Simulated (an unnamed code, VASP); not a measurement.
**Nb: VASP beside the unnamed code**

Contents of POSCAR:

```
Nb
1.0
    0.0000000000      2.7527353420      2.7527353420
    2.7527353420      0.0000000000      2.7527353420
    2.7527353420      2.7527353420      0.0000000000
Nb
2
Direct
    0.5000000000      0.5000000000      0.5000000000
    0.7500000000      0.7500000000      0.7500000000
```

File INCAR.step1:

```
  PREC = Accurate
  ENCUT = 600
  ISMEAR = 0
  SIGMA = 0.1
  LREAL = F
  LASPH = T
  NELM = 60
  GGA = PE
  ALGO = Normal
  EDIFF = 1E-4
  LWAVE = T
  LCHARG = F
```

INCAR.step2

```
  PREC = Accurate
  ENCUT = 600
  EDIFF = 1E-6
  ISMEAR = 0
  SIGMA = 0.1
  LREAL = F
  LASPH = T
  NELM = 60
  ALGO = Normal
  ISIF = 3
  LWAVE = F
  LCHARG = F
  METAGGA = R2SCAN
  LMIXTAU = T
  IBRION = 2
  NSW = 90
  EDIFFG = -0.04
  ISTART = 1
```

The input KPOINTS:

```
Automatic mesh
0
Gamma
  6 6 6
```

Input for the unnamed code:

```yaml
crystal:
  lattice:
    - [0.0, 2.752735342, 2.752735342]
    - [2.752735342, 0.0, 2.752735342]
    - [2.752735342, 2.752735342, 0.0]
  atoms:
    - { symbol: Nb, position: [0.5, 0.5, 0.5] }
    - { symbol: Nb, position: [0.75, 0.75, 0.75] }
basis:
  ecutwfc: 500
kpoints:
  mp_grid: { grid: [6, 6, 6] }
hamiltonian:
  xc: r2scan
scf:
  occupations: { method: gaussian, width: 0.1 }
  lower_state_search: "off"
output:
  forces: true
  stress: true
  eigenvalues: true
relax:
  adjacent_minimum: "off"
  f_tol: 0.04
  max_steps: 70
  cell: { stress_tol: 0.4 }
```

Alike in both runs: task relaxation of cell and atoms; functional r2SCAN; k mesh 6 × 6 × 6; occupations gaussian, width 0.1 eV; no spin polarisation.

|  | VASP | unnamed code |
| --- | --- | --- |
| version | VASP 6.6.1 | unnamed code |
| potentials or method | VASP PAW PBE potentials, release 64 (Nb_sv), cutoff 600 eV | scalar-relativistic, plane waves, PAW |
| valence electrons in the cell | 26 | 26 |

The unnamed code gave:

```
gap on the k mesh at the Fermi level, each at its own relaxed structure (eV) : none
relaxed volume (Å³/atom)                                                     : 25.12
relaxed cell length with the largest relative difference (Å)                 : 4.142
```

Task: Which values does VASP return?

Result: gap on the k mesh at the Fermi level, each at its own relaxed structure (eV): none; relaxed volume (Å³/atom): 25.18; relaxed cell length with the largest relative difference (Å): 4.145.

VASP's potentials were made for PBE, not for r2SCAN. A gap of «none» marks a metal or a gap that the smearing closes.

Noted on VASP's run: the volume moved by over 15 %.
